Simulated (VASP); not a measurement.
Runs of VASP 6.6.1 on MnO2. The structure is that of space group P4_2/mnm (No. 136), or close to it. The cells are those of the table. 

```csv
level,potentials or basis,cell,cutoff (eV),gap on the mesh (eV),pressure (GPa),moment (μB),largest force (eV/Å)
PBEsol,"VASP PAW PBE potentials, release 64 (Mn_pv, O)","a = 4.400, b = 4.400, c = 2.982 Å, 6 atoms",600,none,-11.8,6.00,0.30
PBEsol,"VASP PAW PBE potentials, release 64 (Mn_pv, O)","a = 4.400, b = 4.400, c = 2.896 Å, 6 atoms",600,none,(b),5.98,0.13
PBE,"VASP PAW PBE potentials, release 64 (Mn_sv, O)","a = 4.400, b = 4.400, c = 2.867 Å, 6 atoms",700,none,5.2,(a),-
PBEsol,"VASP PAW PBE potentials, release 64 (Mn_pv, O)","a = 4.400, b = 4.400, c = 2.924 Å, 6 atoms",600,none,-7.5,6.00,0.20
```

Alike in all rows: task single point; spin collinear, ferromagnetic start; k mesh 5 × 5 × 8; smearing fermi-dirac 0.05 eV.

Task: Fill in the values left out.

Result: (a) 5.99; (b) -5.1.

Caveats: semilocal functionals often make such compounds metallic where correlation or magnetic order opens a gap, which also shifts bond lengths; the run started ferromagnetic, and an antiferromagnetic order may lie lower in energy; the PAW data sets were made with another functional, which shifts forces and pressure a little (at least some runs); the stress differs along the axes, from -20 to -8 GPa (at least some runs); the stress differs along the axes, from -9 to -3 GPa (at least some runs); the cell stands under pressure (at least some runs); the stress differs along the axes, from -13 to -5 GPa (at least some runs).

A gap of «none» marks levels without a gap at the run's occupations.

The runs don't all hold the same shells in valence.

Wall times with 6 atoms in the input: PBE single point, 1.7 min on one MPI rank of Intel Xeon 6975P-C (Granite Rapids); PBEsol single point (3 runs), 3.1 to 3.4 min each on one MPI rank of virtual AMD Turin. Launch command: `mpirun -np 1 vasp_std > vasp.out`. Each time covers all that its run computed. The hosts were shared with other jobs.
